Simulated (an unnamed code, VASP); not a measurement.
PbO in VASP and in the unnamed code

```
CELL_PARAMETERS angstrom
0.00000 2.79878 2.79878
2.79878 0.00000 2.79878
2.79878 2.79878 0.00000
ATOMIC_POSITIONS crystal
Pb 0.00000 0.00000 0.00000
O 0.25000 0.25000 0.25000
```

Alike in both runs: task single point; functional PBE-based screened hybrid with a share of 0.15 of exact exchange and HFSCREEN = 0.3; k mesh 4 × 4 × 4; no spin polarisation.

|  | VASP | unnamed code |
| --- | --- | --- |
| version | VASP 6.6.1 | unnamed code |
| potentials or method | VASP PAW PBE potentials, release 64 (Pb_d, O) | plane waves |
| plane-wave cutoff (eV) | 520 | 420 |
| occupations | gaussian, width 0.01 eV | fixed |
| valence electrons in the cell | 20 | 20 |

The unnamed code gave:

```
gap on the k mesh at the Fermi level (eV) : 0.70
pressure (GPa)                            : 1.2
```

Task: Which values does VASP return?

Result: gap on the k mesh at the Fermi level (eV): 0.69; pressure (GPa): 1.2.

VASP's potentials were made for PBE, not for PBE-based screened hybrid. The unnamed code's warnings: stress exchange threshold loose, stress scf threshold loose.

The k mesh is coarse, so the values compare programs but aren't converged. Neither program's run includes spin-orbit coupling.

Time and hardware:

- unnamed code: 9.8 s of wall time on 4 threads of an Arm Neoverse N1, started by `dft run input.yaml --threads 4 --pin off --max-ram 3686MiB --backend cpu --events-out ev --progress --plain --runs-dir out`.

Each time is that of a single run on a shared host, so it is rough. A time includes anything else that the run computed. The unnamed code was a development build. These times show the scale of the cost.
